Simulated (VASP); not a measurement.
Set up this calculation in VASP 6.6.1, as the native input.

* Task: single point
* Functional: PBE
* Dispersion: D3(BJ)
* Potentials or basis: VASP PAW PBE potentials, release 64 (O, H, S)
* Cutoff: 520 eV
* k mesh: 1 × 1 × 1
* Occupations: fermi-dirac, width 0.05 eV
* Spin: no spin polarisation
* Dipole correction: no
* Further INCAR settings: LREAL = Auto; ALGO = Normal; EDIFF = 1e-06; NBANDS = 71

The structure of H20SO12 lies in POSCAR:

```
H20SO12
1.0
    8.1530860000      0.0000000000      0.0000000000
    0.0000000000      8.1530860000      0.0000000000
    0.0000000000      0.0000000000      8.1530860000
O H S
12 20 1
Direct
    0.1811951941      0.5521222271      0.3169352071
    0.1451597591      0.6642147525      0.8901169447
    1.0280892413      0.4187739465      0.6348639031
    0.9741587419      0.0836861036      0.5426779504
    0.9807206744      0.7733145462      0.2837943817
    0.1621594572      0.2261229674      0.8831625228
    0.3899382393      0.9040257885      0.6677594226
    0.6756950681      0.1601111530      0.6997718410
    0.5613825244      0.4641678010      0.9928633158
    1.0015348789      0.2900006206      0.2244671527
    0.4953093835      0.5211891546      0.5946337375
    0.6457309539      0.4203071083      0.3622432046
    0.2214130944      0.4788248278      0.3997382096
    0.1014217193      0.6276273794      0.3767775785
    0.1355192377      0.7784046433      0.8947532260
    0.2075901076      0.6372924314      0.9940775799
    0.9206452624      0.3753057431      0.6650978537
    1.0578693761      0.4805787649      0.7302756281
    0.9751522307      0.1567504623      0.4492777336
    1.0520556265      0.1493544898      0.6072301948
    0.9839587121      0.8896631288      0.3481135855
    0.9983213718      0.8131522224      0.1777731769
    0.2491203944      0.3088646434      0.8815557692
    0.2375910177      0.1371259913      0.8318200004
    0.3682286683      0.7930616701      0.6166744715
    0.3969171918      0.9585818180      0.5649149291
    0.7773375627      0.1481156951      0.6338458836
    0.7101728106      0.1882109425      0.8239947426
    0.5483813123      0.3595325745      1.0687977534
    0.6153252891      0.5399795856      1.0791251313
    1.0484986912      0.2350030406      0.1268476746
    1.0697544464      0.3852896928      0.2510460456
    0.6254932182      0.5414759516      0.4875331868
```

These files were run (other wordings do the same):

INCAR

```
SYSTEM = H20SO12
  PREC = Accurate
  ENCUT = 520
  EDIFF = 1E-6
  ISMEAR = -1
  SIGMA = 0.05
  LREAL = Auto
  LASPH = .TRUE.
  NELM = 120
  ALGO = Normal
  ISIF = 2
  LWAVE = .FALSE.
  LCHARG = .FALSE.
  GGA = PE
  IVDW = 12
  NBANDS = 71
  GGA_COMPAT = .FALSE.
```

KPOINTS

```
regular mesh
0
G
  1 1 1
  0 0 0
```

Potentials or basis: VASP PAW PBE potentials, release 64 (O, H, S).

Command:

```console
$ cat potpaw_PBE.64/O/POTCAR potpaw_PBE.64/H/POTCAR potpaw_PBE.64/S/POTCAR > POTCAR
$ mpirun -np 1 vasp_gam > vasp.out
```

It gave:

```json
{"Pressure": "-0.6 GPa", "Largest force": "5.180 eV/Å", "Band gap on the k mesh": "2.41 eV", "Dispersion energy per atom": "-0.026 eV"}
```

Caveat: the k points lie up to 0.77 Å⁻¹ apart; the atoms stand as in a frame of molecular dynamics.

Wall time 68 s on 1 thread of Intel Xeon 8481C, on a shared host, peak memory 0.56 GiB.
